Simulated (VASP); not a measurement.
Here is a VASP 6.6.1 calculation.

File POSCAR:

```
BaTiO3
1.0
    2.8273670000      1.6323810000      2.3183930000
   -2.8273670000      1.6323810000      2.3183930000
    0.0000000000     -3.2647620000      2.3183930000
Ba Ti O
1 1 3
Direct
    0.0000000000      0.0000000000      0.0000000000
    0.4845000000      0.4845000000      0.4845000000
    0.5086000000      0.5086000000      0.0175000000
    0.0175000000      0.5086000000      0.5086000000
    0.5086000000      0.0175000000      0.5086000000
```

The input INCAR.step1:

```
SYSTEM = BaTiO3
ALGO     = Normal         ! electronic algorithm
EDIFF    = 1E-5           ! SCF threshold, eV
ENCUT    = 660            ! plane-wave cutoff, eV
GGA      = PE             ! functional
GGA_COMPAT= .FALSE.      
ISMEAR   = 0              ! smearing method
LASPH    = .TRUE.         ! aspherical terms in the spheres
LCHARG   = .FALSE.        ! write CHGCAR
LREAL    = .FALSE.        ! projectors in reciprocal space
LWAVE    = .TRUE.         ! write WAVECAR
NBANDS   = 28             ! bands
NELM     = 120            ! most SCF steps
PREC     = Accurate       ! precision mode
SIGMA    = 0.01           ! smearing width, eV
```

Contents of INCAR.step2:

```
SYSTEM = BaTiO3
ALGO     = Normal         ! electronic algorithm
EDIFF    = 1E-6           ! SCF threshold, eV
ENCUT    = 660            ! plane-wave cutoff, eV
GGA_COMPAT= .FALSE.      
ISIF     = 2              ! what is computed and relaxed
ISMEAR   = 0              ! smearing method
ISTART   = 1            
LASPH    = .TRUE.         ! aspherical terms in the spheres
LCHARG   = .TRUE.         ! write CHGCAR
LELF     = .TRUE.         ! ELF
LMIXTAU  = .TRUE.       
LREAL    = .FALSE.        ! projectors in reciprocal space
LVHAR    = .TRUE.       
LWAVE    = .FALSE.        ! write WAVECAR
METAGGA  = R2SCAN         ! meta-GGA
NBANDS   = 28             ! bands
NELM     = 120            ! most SCF steps
PREC     = Accurate       ! precision mode
SIGMA    = 0.01           ! smearing width, eV
```

Contents of KPOINTS:

```
k-points
0
G
  2 2 2
  0 0 0
```

Potentials or basis: VASP PAW PBE potentials, release 64 (Ba_sv, Ti_sv, O).

The run is started by

```console
$ cat potpaw_PBE.64/Ba_sv/POTCAR potpaw_PBE.64/Ti_sv/POTCAR potpaw_PBE.64/O/POTCAR > POTCAR
$ cp INCAR.step1 INCAR
$ mpirun -np 1 vasp_std > vasp.out
$ cp INCAR.step2 INCAR
$ mpirun -np 1 vasp_std > vasp.out
```

(1) What does it give for the pressure?

(2) Predict the largest force.

Answers

(1) 5.4 GPa.

(2) 1.833 eV/Å.

Caveat: the k points lie up to 0.78 Å⁻¹ apart; the PAW data sets were made with another functional, which shifts forces and pressure a little.

The r2SCAN single point behind this (5 atoms in its input) took 41 s (wall time) on one MPI rank of Intel Xeon 8481C. The host was shared, so the time is rough.
